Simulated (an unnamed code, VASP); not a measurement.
## Two plane-wave programs on Cs4Sb

```
Cs Sb
1.0
    -3.39920    3.39920    3.39920
     3.39920   -3.39920    3.39920
     3.39920    3.39920   -3.39920
Cs Sb
4 1
Cartesian
  1.6996 1.6996 1.6996
  1.6996 1.6996 -1.6996
  1.6996 -1.6996 1.6996
  -1.6996 1.6996 1.6996
  0.0000 0.0000 0.0000
```

Alike in both runs: task relaxation of cell and atoms; functional PBE; k mesh 4 × 4 × 4; occupations gaussian, width 0.1 eV; no spin polarisation.

|  | VASP | unnamed code |
| --- | --- | --- |
| version | VASP 6.6.1 | unnamed code |
| potentials or method | VASP PAW PBE potentials, release 64 (Cs_sv, Sb), cutoff 600 eV | scalar-relativistic, plane waves, PAW |
| valence electrons in the cell | 41 | 51 |

The unnamed code gave:

- gap on the k mesh at the Fermi level, each at its own relaxed structure (eV): none
- relaxed volume (Å³/atom): 77.25
- relaxed cell length with the largest relative difference (Å): 7.946

Which values does VASP return?

gap on the k mesh at the Fermi level, each at its own relaxed structure (eV): none; relaxed volume (Å³/atom): 78.58; relaxed cell length with the largest relative difference (Å): 7.992.

A gap of «none» marks a metal or a gap that the smearing closes. VASP's potentials hold 41 valence electrons a cell and the unnamed code's 51, so a difference there can come from the potentials and not from the codes.

Neither program's run includes spin-orbit coupling. Noted on VASP's run: the volume moved by over 15 %.

Run times:

|  | VASP | unnamed code |
| --- | --- | --- |
| wall time | not given | 43 s |
| run on | 1 core | 1 thread |
| processor | AMD EPYC 7R43 (Zen 3) | Arm Neoverse V2 |
| launch command | `mpirun -np 1 vasp_std > vasp.out` | `dft run input.yaml --threads 1 --pin off --max-ram 2048MiB --backend cpu --events-out ev --progress --plain --runs-dir out` |

Each run was timed once on a shared host, so it is rough. The unnamed code's time covers its whole relaxation, of 11 steps. The unnamed code was a development build.
